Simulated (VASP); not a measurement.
# LaY3O6 (P3m1) in VASP: a series of runs

LaY3O6 is run at these levels: r2SCAN, PBE; tasks: single point, relaxation of cell and atoms.

Everything below comes from runs of VASP 6.6.1. Logs are shortened: lines on timing, memory, paths and dates and some standing lists are left out, and cuts for length are marked.

**1. The cell of the first run**

The structure is trigonal, space group P3m1 (No. 156). The conventional cell has a = 3.744 Å, b = 3.744 Å, c = 11.939 Å, α = 90.00°, β = 90.00°, γ = 120.00°. La (site symmetry 3m) has 7 O at 2.31 to 2.64 Å within 3.0 Å. Y (site symmetry 3m) has 7 O at 2.22 to 2.64 Å within 2.9 Å. Within 2.9 Å of Y (site symmetry 3m) lie 7 O at 2.23 to 2.65 Å. Y (site symmetry 3m) has 7 O at 2.25 to 2.56 Å within 3.0 Å. Within 3.0 Å of O (site symmetry 3m) lie 1 Y at 2.30 Å and 3 La at 2.31 Å and 3 O at 2.80 Å. O (site symmetry 3m) has 4 Y at 2.25 to 2.26 Å and 6 O at 2.77 to 2.95 Å within 3.0 Å. O (site symmetry 3m) has 3 Y at 2.22 Å and 1 La at 2.58 Å and 6 O at 2.80 to 2.97 Å within 3.0 Å. O (site symmetry 3m) has 4 Y at 2.23 to 2.35 Å and 6 O at 2.77 to 2.99 Å within 3.0 Å.

**2. Single point, r2SCAN**

Input file POSCAR:

```
LaY3O6
1.0
    3.7435004791      0.0000000000      0.0000000000
   -1.8717502395      3.2419665140      0.0000000000
    0.0000000000      0.0000000000     11.9389337611
La Y O
1 3 6
Direct
    0.3333333333      0.6666666667      0.1196600073
    0.6666666667      0.3333333333      0.3798197559
    0.6666666667      0.3333333333      0.8635165497
    0.3333333333      0.6666666667      0.6219171353
    0.6666666667      0.3333333333      0.1871241325
    0.6666666667      0.3333333333      0.6744009774
    0.3333333333      0.6666666667      0.3358680269
    0.3333333333      0.6666666667      0.8188950931
    0.0000000000      0.0000000000      0.9921595543
    0.0000000000      0.0000000000      0.5066387679
```

Input file INCAR.step1:

```
ALGO = Normal ; EDIFF = 1E-5
ENCUT = 660 ; GGA = PE
GGA_COMPAT = False ; ISMEAR = 0
LASPH = True ; LCHARG = False
LMAXMIX = 6 ; LREAL = False
LWAVE = True ; NBANDS = 51
NELM = 200 ; PREC = Accurate
SIGMA = 0.02
```

Input file INCAR.step2:

```
ALGO = Normal ; EDIFF = 1E-6
ENCUT = 660 ; GGA_COMPAT = False
ISIF = 2 ; ISMEAR = 0
ISTART = 1 ; LASPH = True
LCHARG = True ; LELF = True
LMAXMIX = 6 ; LMIXTAU = True
LREAL = False ; LVHAR = True
LWAVE = False ; METAGGA = R2SCAN
NBANDS = 51 ; NELM = 200
PREC = Accurate ; SIGMA = 0.02
```

Input file KPOINTS:

```
k-points
0
Gamma
  6 6 2
```

Potentials or basis: VASP PAW PBE potentials, release 64 (La, Y_sv, O).

Command:

```bash
$ cat potpaw_PBE.64/La/POTCAR potpaw_PBE.64/Y_sv/POTCAR potpaw_PBE.64/O/POTCAR > POTCAR
$ cp INCAR.step1 INCAR
$ mpirun -np 1 vasp_std > vasp.out
$ cp INCAR.step2 INCAR
$ mpirun -np 1 vasp_std > vasp.out
```

OUTCAR:

```text
EDIFF = 1E-6
   ENCUT = 660
   ISIF = 2
   ISMEAR = 0
   ISTART = 1
   LASPH = True
   LREAL = False
   METAGGA = R2SCAN
   NELM = 200
   PREC = Accurate

 ion  position               nearest neighbor table
   1  0.333  0.667  0.120-   5 2.31   5 2.31   5 2.31   7 2.58   9 2.64   9 2.64   9 2.64   3 3.74
                             3 3.74   3 3.74   2 3.78   2 3.78   2 3.78
   2  0.667  0.333  0.380-   7 2.22   7 2.22   7 2.22   5 2.30  10 2.64  10 2.64  10 2.64   4 3.61
                             4 3.61   4 3.61   1 3.78   1 3.78   1 3.78
   3  0.667  0.333  0.864-   8 2.23   8 2.23   8 2.23   6 2.26   9 2.65   9 2.65   9 2.65   4 3.60
                             4 3.60   4 3.60   1 3.74   1 3.74   1 3.74
   4  0.333  0.667  0.622-   6 2.25   6 2.25   6 2.25   8 2.35  10 2.56  10 2.56  10 2.56   3 3.60
                             3 3.60   3 3.60   2 3.61   2 3.61   2 3.61
   5  0.667  0.333  0.187-   2 2.30   1 2.31   1 2.31   1 2.31
   6  0.667  0.333  0.674-   4 2.25   4 2.25   4 2.25   3 2.26
   7  0.333  0.667  0.336-   2 2.22   2 2.22   2 2.22   1 2.58
   8  0.333  0.667  0.819-   3 2.23   3 2.23   3 2.23   4 2.35
   9  0.000  0.000  0.992-   1 2.64   1 2.64   1 2.64   3 2.65   3 2.65   3 2.65
  10  0.000  0.000  0.507-   4 2.56   4 2.56   4 2.56   2 2.64   2 2.64   2 2.64

  LATTYP: Found a hexagonal cell.
 ALAT       =     3.7435004791
 C/A-ratio  =     3.1892432839

  Lattice vectors:

 A1 = (   3.7435004791,   0.0000000000,   0.0000000000)
 A2 = (  -1.8717502395,   3.2419665140,   0.0000000000)
 A3 = (   0.0000000000,   0.0000000000,  11.9389337611)

Analysis of symmetry for initial positions (statically):
=====================================================================
 Subroutine PRICEL returns:
 Original cell was already a primitive cell.

 Routine SETGRP: Setting up the symmetry group for a
 hexagonal supercell.

 Subroutine GETGRP returns: Found  6 space group operations
 (whereof  6 operations were pure point group operations)
 out of a pool of 24 trial point group operations.

The static configuration has the point symmetry C_3v.

Analysis of symmetry for dynamics (positions and initial velocities):
=====================================================================
 Subroutine PRICEL returns:
 Original cell was already a primitive cell.

 Routine SETGRP: Setting up the symmetry group for a
 hexagonal supercell.

 Subroutine GETGRP returns: Found  6 space group operations
 (whereof  6 operations were pure point group operations)
 out of a pool of 24 trial point group operations.

The dynamic configuration has the point symmetry C_3v.

 Subroutine INISYM returns: Found  6 space group operations
 (whereof  6 operations are pure point group operations),
 and found     1 'primitive' translations

----------------------------------------------------------------------------------------

                                     Primitive cell

  volume of cell :     144.8945

  direct lattice vectors                    reciprocal lattice vectors
     3.743500479  0.000000000  0.000000000     0.267129657  0.154227380  0.000000000
    -1.871750240  3.241966514  0.000000000     0.000000000  0.308454759  0.000000000
     0.000000000  0.000000000 11.938933761     0.000000000  0.000000000  0.083759574

  length of vectors
     3.743500479  3.743500479 11.938933761     0.308454759  0.308454759  0.083759574

  position of ions in fractional coordinates (direct lattice)
     0.333333333  0.666666667  0.119660007
     0.666666667  0.333333333  0.379819756
     0.666666667  0.333333333  0.863516550
     0.333333333  0.666666667  0.621917135
     0.666666667  0.333333333  0.187124133
     0.666666667  0.333333333  0.674400977
     0.333333333  0.666666667  0.335868027
     0.333333333  0.666666667  0.818895093
     0.000000000  0.000000000  0.992159554
     0.000000000  0.000000000  0.506638768

  ion indices of the primitive-cell ions
   primitive index   ion index
                 1           1
                 2           2
                 3           3
                 4           4
                 5           5
                 6           6
                 7           7
                 8           8
                 9           9
                10          10

----------------------------------------------------------------------------------------

 KPOINTS: k-points

Automatic generation of k-mesh.
 Grid dimensions read from file:
 generate k-points for:    6    6    2

 Generating k-lattice:

  Cartesian coordinates                     Fractional coordinates (reciprocal lattice)
     0.044521610  0.025704563  0.000000000     0.166666667  0.000000000  0.000000000
     0.000000000  0.051409127  0.000000000     0.000000000  0.166666667  0.000000000
     0.000000000  0.000000000  0.041879787     0.000000000  0.000000000  0.500000000

  Length of vectors
     0.051409127  0.051409127  0.041879787

  Shift w.r.t. Gamma in fractional coordinates (k-lattice)
     0.000000000  0.000000000  0.000000000

 Subroutine IBZKPT returns following result:
 ===========================================

 Found     14 irreducible k-points:

 Following reciprocal coordinates:
            Coordinates               Weight
  0.000000  0.000000  0.000000      1.000000
  0.166667  0.000000  0.000000      6.000000
  0.333333  0.000000  0.000000      6.000000
  0.500000  0.000000  0.000000      3.000000
  0.166667  0.166667  0.000000      6.000000
  0.333333  0.166667  0.000000     12.000000
  0.333333  0.333333  0.000000      2.000000
  0.000000  0.000000  0.500000      1.000000
  0.166667  0.000000  0.500000      6.000000
  0.333333  0.000000  0.500000      6.000000
  0.500000  0.000000  0.500000      3.000000
  0.166667  0.166667  0.500000      6.000000
  0.333333  0.166667  0.500000     12.000000
  0.333333  0.333333  0.500000      2.000000
   k-points           NKPTS =     14   k-points in BZ     NKDIM =     14   number of bands    NBANDS=     51
   number of dos      NEDOS =    301   number of ions     NIONS =     10
   total plane-waves  NPLWV = 102400
   dimension x,y,z NGX =    32 NGY =   32 NGZ =  100
   dimension x,y,z NGXF=    64 NGYF=   64 NGZF=  200
   ions per type =               1   3   6
   NGX,Y,Z   is equivalent  to a cutoff of  14.21, 14.21, 13.92 a.u.
   NGXF,Y,Z  is equivalent  to a cutoff of  28.42, 28.42, 27.85 a.u.
 SYSTEM =  unknown system
   PREC   = accura    normal or accurate (medium, high low for compatibility)
   ISTART =      1    job   : 0-new  1-cont  2-samecut
   ICHARG =      0    charge: 1-file 2-atom 10-const
   ISPIN  =      1    spin polarized calculation?
   LNONCOLLINEAR =      F non collinear calculations
   LSORBIT =      F    spin-orbit coupling
   LASPH  =      T    aspherical Exc in radial PAW
   ENCUT  =  660.0 eV  48.51 Ry    6.96 a.u.   7.84  7.84 25.01*2*pi/ulx,y,z
   NELM   =    200;   NELMIN=  2; NELMDL=  0     # of ELM steps
   EDIFF  = 0.1E-05   stopping-criterion for ELM
   LREAL  =      F    real-space projection
   EDIFFG = 0.1E-04   stopping-criterion for IOM
   NSW    =      0    number of steps for IOM
   IBRION =     -1    ionic relax: 0-MD 1-quasi-New 2-CG
   NFREE  =      0    steps in history (QN), initial steepest desc. (CG)
   ISIF   =      2    stress and relaxation
   ISYM   =      2    0-nonsym 1-usesym 2-fastsym
   POTIM  = 0.5000    time-step for ionic-motion
   TEBEG  =    0.0;   TEEND  =   0.0 temperature during run
   PSTRESS=    0.0 pullay stress
   NELECT =      80.0000    total number of electrons
   NUPDOWN=      -1.0000    fix difference up-down
   EMIN   =  10.00;   EMAX   =-10.00  energy-range for DOS
   EFERMI =   0.00;   METHOD = LEGACY
   ISMEAR =     0;   SIGMA  =   0.02  broadening in eV -4-tet -1-fermi 0-gaus
   EFERMI_NEDOS =   21; number of points for ismear=-14 and -15
   IALGO  =     38    algorithm
   IMIX   =      4    mixing-type and parameters
     AMIX     =   0.40;   BMIX     =  1.00
     AMIX_MAG =   1.60;   BMIX_MAG =  1.00
  volume/ion in A,a.u.               =      14.49        97.78
  Fermi-wavevector in a.u.,A,eV,Ry     =   1.343036  2.537969 24.541433  1.803744
  Thomas-Fermi vector in A             =   2.471142
   LORBIT       =      0    0 simple, 1 ext, 2 COOP (PROOUT), +10 PAW based schemes
   METAGGA = R2SCAN    functional components
   LHFCALC =     F    Hartree Fock is set to
   AEXX    =    0.0000 exact exchange contribution
   IVDW    =     0    specifies the selected vdW correction
   LEPSILON=     F    determine dielectric tensor
   LRPA    =     F    only Hartree local field effects (RPA)
 non-spin polarized calculation
 Gauss-broadening in eV      SIGMA  =   0.02
  energy-cutoff  :      660.00
  volume of cell :      144.89
 maximum number of plane-waves:      5610
 NGX is ok and might be reduce to    32
   NGX = 15   NGY = 15   NGZ = 51

 number of electron      79.9999999 magnetization

 Free energy of the ion-electron system (eV)
  ---------------------------------------------------
  ext. energy  EPLUGINS =         0.00000000
  ---------------------------------------------------
  free energy    TOTEN  =      -164.42245327 eV

  energy without entropy =     -164.42245327  energy(sigma->0) =     -164.42245327

 E-fermi :   3.3933     XC(G=0): -11.3145

 val. band max:        3.1926244713   @ k =   0.0000   0.0000   0.0000
 cond. band min:       7.6683504517   @ k =   0.3333   0.3333   0.0000
 fundamental gap:      4.4757259804
 Fermi energy:         3.3933138948

 k-point     1 :       0.0000    0.0000    0.0000
  band No.  band energies     occupation
      1     -38.1648      2.00000
      2     -38.0800      2.00000
      3     -37.9314      2.00000
      4     -27.5053      2.00000
      5     -18.2753      2.00000
      6     -17.7636      2.00000
[... 43 lines left out ...]
     50       9.5430      0.00000
     51       9.6311      0.00000

 k-point     2 :       0.1667    0.0000    0.0000
  band No.  band energies     occupation
      1     -38.1532      2.00000
      2     -38.0714      2.00000
      3     -37.9219      2.00000
      4     -27.4466      2.00000
      5     -18.2723      2.00000
      6     -17.7921      2.00000
[... 43 lines left out ...]
     50       9.4997      0.00000
     51       9.6411      0.00000

 k-point     3 :       0.3333    0.0000    0.0000
  band No.  band energies     occupation
      1     -38.1299      2.00000
      2     -38.0545      2.00000
      3     -37.9027      2.00000
      4     -27.3251      2.00000
      5     -18.3975      2.00000
      6     -18.1843      2.00000
[... 43 lines left out ...]
     50       9.6830      0.00000
     51       9.7472      0.00000
[... 487 lines left out ...]
 k-point    13 :       0.3333    0.1667    0.5000
  band No.  band energies     occupation
      1     -38.1181      2.00000
      2     -38.0461      2.00000
      3     -37.8930      2.00000
      4     -27.2624      2.00000
      5     -18.4539      2.00000
      6     -18.3205      2.00000
[... 43 lines left out ...]
     50       9.7506      0.00000
     51       9.8588      0.00000

 k-point    14 :       0.3333    0.3333    0.5000
  band No.  band energies     occupation
      1     -38.1122      2.00000
      2     -38.0419      2.00000
      3     -37.8882      2.00000
      4     -27.2307      2.00000
      5     -18.4386      2.00000
      6     -18.3450      2.00000
[... 43 lines left out ...]
     50       9.9581      0.00000
     51      10.1445      0.00000

------------------------ aborting loop because EDIFF is reached ----------------------------------------

  FORCE on cell =-STRESS in cart. coord.  units (eV):
  Direction    XX          YY          ZZ          XY          YZ          ZX
  --------------------------------------------------------------------------------------
  -------------------------------------------------------------------------------------
  Total       -2.1880141     -2.1880141     -2.1019939     -0.0000000      0.0000000     -0.0000000
  in kB      -24.1940587    -24.1940587    -23.2428872     -0.0000000      0.0000000     -0.0000000
  external PRESSURE =     -23.8770015 kB  Pullay stress =       0.0000000 kB

 VOLUME and BASIS-vectors are now :
 -----------------------------------------------------------------------------
  energy-cutoff  :      660.00
  volume of cell :      144.89
      direct lattice vectors                 reciprocal lattice vectors
     3.743500479  0.000000000  0.000000000     0.267129657  0.154227380  0.000000000
    -1.871750240  3.241966514  0.000000000     0.000000000  0.308454759  0.000000000
     0.000000000  0.000000000 11.938933761     0.000000000  0.000000000  0.083759574

 POSITION                                       TOTAL-FORCE (eV/Angst)
 -----------------------------------------------------------------------------------
     -0.00000      2.16131      1.42861        -0.000000      0.000000      0.039706
      1.87175      1.08066      4.53464        -0.000000      0.000000      0.020873
      1.87175      1.08066     10.30947         0.000000      0.000000      0.016927
     -0.00000      2.16131      7.42503        -0.000000     -0.000000      0.009113
      1.87175      1.08066      2.23406        -0.000000      0.000000     -0.019778
      1.87175      1.08066      8.05163         0.000000      0.000000     -0.021166
     -0.00000      2.16131      4.00991         0.000000      0.000000     -0.003650
     -0.00000      2.16131      9.77673         0.000000     -0.000000     -0.005201
      0.00000      0.00000     11.84533         0.000000     -0.000000     -0.031518
      0.00000      0.00000      6.04873         0.000000     -0.000000     -0.005307
 -----------------------------------------------------------------------------------
    total drift:                                0.000000     -0.000000     -0.004684

  FREE ENERGIE OF THE ION-ELECTRON SYSTEM (eV)
  ---------------------------------------------------
  free  energy   TOTEN  =      -164.4224532721 eV

  energy  without entropy=     -164.4224532721  energy(sigma->0) =     -164.42245327
```

It took 22 min on 1 thread of Oxide Virtual Turin-like, shared host; peak memory 0.4 GiB.

Results:

```
Free energy            : -164.4225 eV
Pressure               : -2.4 GPa
Largest force          : 0.040 eV/Å
Band gap on the k mesh : 4.48 eV (least direct gap 4.80 eV)
```

Forces on the atoms (eV/Å):
```
La   0.000  0.000  0.040
Y    0.000  0.000  0.021
Y    0.000  0.000  0.017
Y    0.000  0.000  0.009
O    0.000  0.000 -0.020
O    0.000  0.000 -0.021
O    0.000  0.000 -0.004
O    0.000  0.000 -0.005
O    0.000  0.000 -0.032
O    0.000  0.000 -0.005
```

Levels at points of the mesh, in eV from the valence-band top:
```
           k point  band 37  band 38  band 39  band 40  band 41  band 42  band 43  band 44
(0.00, 0.00, 0.00)    -0.72    -0.34    -0.34     0.00     5.11     5.18     5.49     5.49
(0.50, 0.00, 0.00)    -0.71    -0.62    -0.35    -0.26     4.56     5.50     5.57     5.88
(0.00, 0.00, 0.50)    -0.59    -0.34    -0.34    -0.21     5.14     5.54     5.56     5.56
(0.50, 0.00, 0.50)    -0.62    -0.62    -0.41    -0.32     4.68     5.26     5.66     5.88
```

Caveat: the PAW data sets were made with another functional, which shifts forces and pressure a little; spin-orbit coupling is left out, which moves the levels of the heavy elements. A k mesh can miss the band edges.

**3. Relaxation of cell and atoms, PBE**

Input file INCAR:

```
ALGO = Normal
EDIFF = 1E-7
EDIFFG = -0.001
ENCUT = 600
GGA = PE
GGA_COMPAT = False
IBRION = 2
ISIF = 3
ISMEAR = 0
LASPH = True
LCHARG = False
LMAXMIX = 6
LREAL = False
LWAVE = False
NELM = 200
NELMIN = 4
NSW = 80
PREC = Accurate
SIGMA = 0.01
```

KPOINTS is that of step 2.

POSCAR is that of step 2.

Potentials or basis: VASP PAW PBE potentials, release 64 (La, Y_sv, O).

Command:

```bash
$ cat potpaw_PBE.64/La/POTCAR potpaw_PBE.64/Y_sv/POTCAR potpaw_PBE.64/O/POTCAR > POTCAR
$ mpirun -np 1 vasp_std > vasp.out
```

Run time: 27 min. Hardware: 1 thread of Oxide Virtual Turin-like, shared host; peak memory 0.34 GiB.

It converged, with:

| Item | Value |
| --- | --- |
| Free energy | -88.8129 eV |
| Relaxed volume | 14.46 Å³/atom |
| Relaxed cell | a = 3.741 Å, b = 3.741 Å, c = 11.924 Å, α = 90.00°, β = 90.00°, γ = 120.00° |
| Space group after relaxing (to 0.1 Å) | P3m1 (No. 156) |
| Energy gained by relaxing | 0.0 meV/atom |
| Ionic steps | 14 |
| Pressure after relaxing | 0.0 GPa |
| Band gap on the k mesh | 4.02 eV (least direct gap 4.31 eV) |

The path:
```csv
step,energy change (eV),largest force (eV/Å),pressure (GPa),volume (Å³)
1,0.0000,0.0236,-0.30,144.89
2,-0.0001,0.0398,0.28,144.33
3,-0.0003,0.0268,0.01,144.59
4,-0.0004,0.0062,0.00,144.57
5,-0.0004,0.0075,0.00,144.56
6,-0.0004,0.0048,0.00,144.56
7,-0.0004,0.0040,0.00,144.55
8,-0.0004,0.0021,-0.01,144.56
9,-0.0004,0.0021,-0.01,144.56
10,-0.0004,0.0015,0.01,144.54
11,-0.0004,0.0012,0.00,144.55
12,-0.0004,0.0013,0.00,144.55
13,-0.0004,0.0013,0.00,144.55
14,-0.0004,0.0010,0.00,144.55
```

Final structure:
```
La Y O
1.0
     3.74139    0.00000    0.00000
    -1.87069    3.24014    0.00000
     0.00000    0.00000   11.92427
La Y O
1 3 6
Direct
  0.33333 0.66667 0.11968
  0.66667 0.33333 0.37992
  0.66667 0.33333 0.86375
  0.33333 0.66667 0.62191
  0.66667 0.33333 0.18697
  0.66667 0.33333 0.67432
  0.33333 0.66667 0.33571
  0.33333 0.66667 0.81895
  0.00000 0.00000 0.99224
  0.00000 0.00000 0.50655
```

Levels at points of the mesh, in eV from the valence-band top:
```tsv
k point	band 36	band 37	band 38	band 39	band 40	band 41	band 42	band 43	band 44	band 45
(0.00, 0.00, 0.00)	-0.70	-0.70	-0.33	-0.33	0.00	4.54	4.61	4.92	4.92	5.27
(0.50, 0.00, 0.00)	-0.94	-0.70	-0.60	-0.34	-0.26	4.08	4.94	5.04	5.23	5.43
(0.00, 0.00, 0.50)	-0.70	-0.60	-0.33	-0.33	-0.23	4.63	4.97	4.99	4.99	5.18
(0.50, 0.00, 0.50)	-0.89	-0.61	-0.60	-0.41	-0.32	4.21	4.74	5.10	5.23	5.47
```

Caveat: spin-orbit coupling is left out, which moves the levels of the heavy elements.
